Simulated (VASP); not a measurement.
# CdSe (F-43m) in VASP: further runs

The runs below take CdSe through elastic constants, with LDA.

All numbers are computed with VASP 6.6.1; they aren't measurements. Logs are shortened: lines on timing, memory, paths and dates and some standing lists are left out, and cuts for length are marked.

**1. The cell of the first run**

It takes space group F-43m (No. 216, cubic). The conventional cell has a = 5.946 Å, b = 5.946 Å, c = 5.946 Å, α = 90.00°, β = 90.00°, γ = 90.00°. Cd (site symmetry -43m) has 4 Se at 2.57 Å within 3.4 Å. Within 3.4 Å of Se (site symmetry -43m) lie 4 Cd at 2.57 Å.

**2. Elastic constants, LDA**

Input file INCAR:

```
SYSTEM = CdSe
ALGO     = Normal         ! electronic algorithm
EDIFF    = 1E-8           ! SCF threshold, eV
ENCUT    = 600            ! plane-wave cutoff, eV
IBRION   = 6              ! ionic algorithm
ISIF     = 3              ! what is computed and relaxed
ISMEAR   = 0              ! smearing method
LASPH    = .TRUE.         ! aspherical terms in the spheres
LCHARG   = .FALSE.        ! write CHGCAR
LREAL    = .FALSE.        ! projectors in reciprocal space
LWAVE    = .FALSE.        ! write WAVECAR
NELM     = 60             ! most SCF steps
NFREE    = 2            
NSW      = 1              ! ionic steps
POTIM    = 0.015          ! step
PREC     = Accurate       ! precision mode
SIGMA    = 0.01           ! smearing width, eV
```

Input file KPOINTS:

```
k-points
0
G
  6 6 6
  0 0 0
```

Input file POSCAR:

```
CdSe
1.0
    0.0000000000      2.9728087877      2.9728087877
    2.9728087877      0.0000000000      2.9728087877
    2.9728087877      2.9728087877      0.0000000000
Cd Se
1 1
Direct
    0.0000000000      0.0000000000      0.0000000000
    0.7500000000      0.7500000000      0.7500000000
```

Potentials or basis: VASP PAW LDA potentials, release 64 (Cd, Se).

On the command line:

```bash
cat potpaw_LDA.64/Cd/POTCAR potpaw_LDA.64/Se/POTCAR > POTCAR
mpirun -np 1 vasp_std > vasp.out
```

OUTCAR:

```text
SYSTEM = CdSe
   EDIFF = 1E-8
   ENCUT = 600
   IBRION = 6
   ISIF = 3
   ISMEAR = 0
   LASPH = .TRUE.
   LREAL = .FALSE.
   NELM = 60
   NFREE = 2
   NSW = 1
   POTIM = 0.015
   PREC = Accurate

 ion  position               nearest neighbor table
   1  0.000  0.000  0.000-   2 2.57   2 2.57   2 2.57   2 2.57
   2  0.750  0.750  0.750-   1 2.57   1 2.57   1 2.57   1 2.57

  LATTYP: Found a face centered cubic cell.
 ALAT       =     5.9456175754

  Lattice vectors:

 A1 = (   0.0000000000,   2.9728087877,   2.9728087877)
 A2 = (   2.9728087877,   0.0000000000,   2.9728087877)
 A3 = (   2.9728087877,   2.9728087877,   0.0000000000)

Analysis of symmetry for initial positions (statically):
=====================================================================
 Subroutine PRICEL returns:
 Original cell was already a primitive cell.

 Routine SETGRP: Setting up the symmetry group for a
 face centered cubic supercell.

 Subroutine GETGRP returns: Found 24 space group operations
 (whereof 24 operations were pure point group operations)
 out of a pool of 48 trial point group operations.

The static configuration has the point symmetry T_d .

Analysis of symmetry for dynamics (positions and initial velocities):
=====================================================================
 Subroutine PRICEL returns:
 Original cell was already a primitive cell.

 Routine SETGRP: Setting up the symmetry group for a
 face centered cubic supercell.

 Subroutine GETGRP returns: Found 24 space group operations
 (whereof 24 operations were pure point group operations)
 out of a pool of 48 trial point group operations.

The dynamic configuration has the point symmetry T_d .

 Subroutine INISYM returns: Found 24 space group operations
 (whereof 24 operations are pure point group operations),
 and found     1 'primitive' translations

----------------------------------------------------------------------------------------

                                     Primitive cell

  volume of cell :      52.5449

  direct lattice vectors                    reciprocal lattice vectors
     0.000000000  2.972808788  2.972808788    -0.168191107  0.168191107  0.168191107
     2.972808788  0.000000000  2.972808788     0.168191107 -0.168191107  0.168191107
     2.972808788  2.972808788  0.000000000     0.168191107  0.168191107 -0.168191107

  length of vectors
     4.204186506  4.204186506  4.204186506     0.291315542  0.291315542  0.291315542

  position of ions in fractional coordinates (direct lattice)
     0.000000000  0.000000000  0.000000000
     0.750000000  0.750000000  0.750000000

  ion indices of the primitive-cell ions
   primitive index   ion index
                 1           1
                 2           2

----------------------------------------------------------------------------------------

 KPOINTS: k-points

Automatic generation of k-mesh.
 Grid dimensions read from file:
 generate k-points for:    6    6    6

 Generating k-lattice:

  Cartesian coordinates                     Fractional coordinates (reciprocal lattice)
    -0.028031851  0.028031851  0.028031851     0.166666667  0.000000000  0.000000000
     0.028031851 -0.028031851  0.028031851     0.000000000  0.166666667  0.000000000
[... 100 lines left out ...]

------------------------ aborting loop because EDIFF is reached ----------------------------------------

  FORCE on cell =-STRESS in cart. coord.  units (eV):
  Direction    XX          YY          ZZ          XY          YZ          ZX
  --------------------------------------------------------------------------------------
  -------------------------------------------------------------------------------------
  Total        0.8120206      0.8120206      0.8120206      0.0000000      0.0000000      0.0000000
  in kB       24.7597765     24.7597765     24.7597765      0.0000000      0.0000000      0.0000000
  external PRESSURE =      24.7597765 kB  Pullay stress =       0.0000000 kB
[... 89 lines left out ...]
  FREE ENERGIE OF THE ION-ELECTRON SYSTEM (eV)
  ---------------------------------------------------
  free  energy   TOTEN  =        -6.7254372410 eV

  energy  without entropy=       -6.7254372410  energy(sigma->0) =       -6.72543724

[... ionic steps 4 to 14 ...]

--------------------------------------- Ionic step       15  -------------------------------------------

 number of electron      18.0000000 magnetization

------------------------ aborting loop because EDIFF is reached ----------------------------------------
[... 67 lines left out ...]
--------------------------------------- Ionic step       17  -------------------------------------------

 number of electron      18.0000000 magnetization

 Free energy of the ion-electron system (eV)
  ---------------------------------------------------
  ext. energy  EPLUGINS =         0.00000000
  ---------------------------------------------------
  free energy    TOTEN  =        -6.73992883 eV

  energy without entropy =       -6.73992883  energy(sigma->0) =       -6.73992883

 E-fermi :   1.4876     XC(G=0):  -9.5941

 val. band max:        1.4082955534   @ k =   0.0000   0.0000   0.0000
 cond. band min:       1.9003863859   @ k =   0.0000   0.0000   0.0000
 fundamental gap:      0.4920908325
 Fermi energy:         1.4876060580

 k-point     1 :       0.0000    0.0000    0.0000
  band No.  band energies     occupation
      1     -11.6563      2.00000
      2      -6.8327      2.00000
      3      -6.8218      2.00000
      4      -6.8110      2.00000
      5      -6.3639      2.00000
      6      -6.3638      2.00000
      7       1.3930      2.00000
      8       1.4011      2.00000
      9       1.4083      2.00000
     10       1.9004      0.00000
     11       7.1785      0.00000
     12       7.1865      0.00000
     13       7.1956      0.00000
[... 354 lines left out ...]
  band No.  band energies     occupation
      1     -11.1764      2.00000
      2      -6.6861      2.00000
      3      -6.6459      2.00000
      4      -6.4011      2.00000
      5      -6.3289      2.00000
      6      -6.0025      2.00000
      7      -3.2169      2.00000
      8      -0.4071      2.00000
      9       0.1833      2.00000
     10       4.7378      0.00000
     11       6.8777      0.00000
     12       8.4780      0.00000
     13       8.6512      0.00000

 [... further k-points ...]
[... 5 lines left out ...]
  --------------------------------------------------------------------------------------
  -------------------------------------------------------------------------------------
  Total        0.8124979      0.8150298      0.8150298      0.0000000     -0.1278920      0.0000000
  in kB       24.7743299     24.8515308     24.8515308      0.0000000     -3.8996270      0.0000000
  external PRESSURE =      24.8257972 kB  Pullay stress =       0.0000000 kB
[... 17 lines left out ...]
  FREE ENERGIE OF THE ION-ELECTRON SYSTEM (eV)
  ---------------------------------------------------
  free  energy   TOTEN  =        -6.7399288281 eV

  energy  without entropy=       -6.7399288281  energy(sigma->0) =       -6.73992883

 INTERNAL STRAIN TENSORS FROM STRAINED CELLS
 ============================================

 INTERNAL STRAIN TENSOR FOR ION    1 for displacements in x,y,z  (eV/Angst):
          X           Y           Z          XY          YZ          ZX
  --------------------------------------------------------------------------------
  x     0.00000     0.00000     0.00000     0.00000    -8.52430     0.00000
  y    -0.00000    -0.00000     0.00000    -0.00000    -0.00000    -8.52412
  z     0.00000     0.00000     0.00000    -8.52564     0.00000     0.00000

 INTERNAL STRAIN TENSORS FROM DISPLACED ATOMS
 ============================================

 INTERNAL STRAIN TENSOR FOR ION    1 for displacements in x,y,z  (eV/Angst):
          X           Y           Z          XY          YZ          ZX
  --------------------------------------------------------------------------------
  x     0.00000     0.00000     0.00000     0.00000    -8.51729     0.00000
  y     0.00000     0.00000     0.00000     0.00000     0.00000    -8.51729
  z     0.00000     0.00000     0.00000    -8.51729     0.00000     0.00000

 INTERNAL STRAIN TENSOR FOR ION    2 for displacements in x,y,z  (eV/Angst):
          X           Y           Z          XY          YZ          ZX
  --------------------------------------------------------------------------------
  x    -0.00000     0.00000     0.00000     0.00000     8.51961     0.00000
  y     0.00000    -0.00000     0.00000     0.00000     0.00000     8.51961
  z     0.00000     0.00000    -0.00000     8.51961     0.00000     0.00000

 Eigenvectors and eigenvalues of the dynamical matrix
 ----------------------------------------------------

   1 f  =    5.649629 THz    35.497667 2PiTHz  188.451346 cm-1    23.364979 meV
             X         Y         Z           dx          dy          dz
      0.000000  0.000000  0.000000     0.000000    0.642516    0.000000
      4.459213  4.459213  4.459213     0.000000   -0.766273    0.000000
[... 21 lines left out ...]
   6 f/i=    0.001289 THz     0.008098 2PiTHz    0.042991 cm-1     0.005330 meV
             X         Y         Z           dx          dy          dz
      0.000000  0.000000  0.000000     0.000000    0.000000    0.766273
      4.459213  4.459213  4.459213     0.000000    0.000000    0.642516

--------------------------------------------------------------------------------------------------------

 ELASTIC MODULI CONTR FROM IONIC RELAXATION (kBar)
 Direction    XX          YY          ZZ          XY          YZ          ZX
 --------------------------------------------------------------------------------
 XX          -0.0000     -0.0000     -0.0000      0.0000      0.0000      0.0000
 YY          -0.0000     -0.0000     -0.0000      0.0000      0.0000      0.0000
 ZZ          -0.0000     -0.0000     -0.0000      0.0000      0.0000      0.0000
 XY           0.0000      0.0000      0.0000   -365.2475     -0.0000      0.0000
 YZ           0.0000      0.0000      0.0000     -0.0000   -365.2475      0.0000
 ZX           0.0000      0.0000      0.0000      0.0000      0.0000   -365.2475
 --------------------------------------------------------------------------------

 TOTAL ELASTIC MODULI (kBar)
 Direction    XX          YY          ZZ          XY          YZ          ZX
 --------------------------------------------------------------------------------
 XX         774.3904    615.1355    615.1355      0.0000      0.0000     -0.0000
 YY         615.1355    774.3904    615.1355     -0.0000      0.0000      0.0000
 ZZ         615.1355    615.1355    774.3904      0.0000      0.0000     -0.0000
 XY           0.0000     -0.0000      0.0000    222.5325     -0.0000      0.0000
 YZ           0.0000      0.0000      0.0000     -0.0000    222.5325      0.0000
 ZX          -0.0000      0.0000     -0.0000      0.0000      0.0000    222.5325
 --------------------------------------------------------------------------------
```

Wall time 3 min (1 thread of Intel Xeon 6975P-C (Granite Rapids), shared host); peak memory 0.25 GiB.

What came out:

```yaml
Elastic_constants_C11_C12_C44: 80, 64, 22 GPa
Voigt_bulk_modulus: 69 GPa
Highest_phonon_frequency_at_Γ_LO-TO_splitting_left_out: 188 cm⁻¹
```

Phonon frequencies in cm⁻¹ (negative: imaginary):
```tsv
q point	frequencies
(0.000, 0.000, 0.000)	0 0 0 188 188 188
```

Elastic tensor in Voigt notation (GPa, in the Cartesian axes of the cell as first typed):
```
80 64 64  0  0  0
64 80 64  0  0  0
64 64 80  0  0  0
 0  0  0 22  0  0
 0  0  0  0 22  0
 0  0  0  0  0 22
```

Clamped-ion elastic tensor (GPa):
```
80 64 64  0  0  0
64 80 64  0  0  0
64 64 80  0  0  0
 0  0  0 59  0  0
 0  0  0  0 59  0
 0  0  0  0  0 59
```

On the elastic constants: the cell is under a pressure of 2.5 GPa, the mean of the first three numbers on the first "in kB" line of OUTCAR. By the convention of its IBRION = 6 tables, VASP leaves the pressure out of the nine constants of the upper-left block (C11, C12, …, C33). The slopes of stress against strain, which give the moduli and decide stability, include it. So 2.5 GPa was added to those nine, and the others, such as C44, are unchanged. That makes C11 80 GPa in place of 77, and the Voigt bulk modulus 69 GPa in place of 67. The table in the OUTCAR excerpt is as VASP printed it.

Caveat: the cell is under stress, which shifts elastic constants.

**3. Elastic constants, LDA**

This run uses another cell than the first one, of 26.67 Å³/atom, 1.015 times its volume.

Input file INCAR:

```
SYSTEM = CdSe
  PREC = Accurate
  ENCUT = 600
  EDIFF = 1E-8
  ISMEAR = 0
  SIGMA = 0.01
  LREAL = .False.
  LASPH = .True.
  NELM = 80
  ALGO = Normal
  ISIF = 3
  LWAVE = .False.
  LCHARG = .True.
  NBANDS = 16
  IBRION = 6
  NFREE = 2
  POTIM = 0.015
  NSW = 1
```

Input file KPOINTS:

```
regular mesh
0
Gamma
  6 6 6
  0 0 0
```

Input file POSCAR:

```
CdSe
1.0
    0.0000000000      2.9876231244      2.9876231244
    2.9876231244      0.0000000000      2.9876231244
    2.9876231244      2.9876231244      0.0000000000
Cd Se
1 1
Direct
    0.0000000000      0.0000000000      0.0000000000
    0.7500000000      0.7500000000      0.7500000000
```

Potentials or basis: VASP PAW LDA potentials, release 64 (Cd, Se).

On the command line:

```bash
cat potpaw_LDA.64/Cd/POTCAR potpaw_LDA.64/Se/POTCAR > POTCAR
mpirun -np 1 vasp_std > vasp.out
```

Run time: 3.8 min. Hardware: 1 thread of Intel Xeon 6975P-C (Granite Rapids), shared host; peak memory 0.26 GiB.

The run converged. Its results:

- Elastic constants C11, C12, C44: 76, 59, 23 GPa
- Voigt bulk modulus: 65 GPa
- Highest phonon frequency at Γ, LO-TO splitting left out: 184 cm⁻¹

Phonon frequencies in cm⁻¹ (negative: imaginary):
```
              q point        frequencies
(0.000, 0.000, 0.000)  0 0 0 184 184 184
```

Elastic tensor in Voigt notation (GPa, in the Cartesian axes of the cell as first typed):
```
76 59 59  0  0  0
59 76 59  0  0  0
59 59 76  0  0  0
 0  0  0 23  0  0
 0  0  0  0 23  0
 0  0  0  0  0 23
```

Clamped-ion elastic tensor (GPa):
```
76 59 59  0  0  0
59 76 59  0  0  0
59 59 76  0  0  0
 0  0  0 55  0  0
 0  0  0  0 55  0
 0  0  0  0  0 55
```

On the elastic constants: here the cell is under a pressure of 1.5 GPa, so 1.5 GPa was added to the nine constants of the upper-left block (C11, C12, …, C33). That makes C11 76 GPa in place of 75, and the Voigt bulk modulus 65 GPa in place of 63.

Caveat: the cell is under stress, which shifts elastic constants.
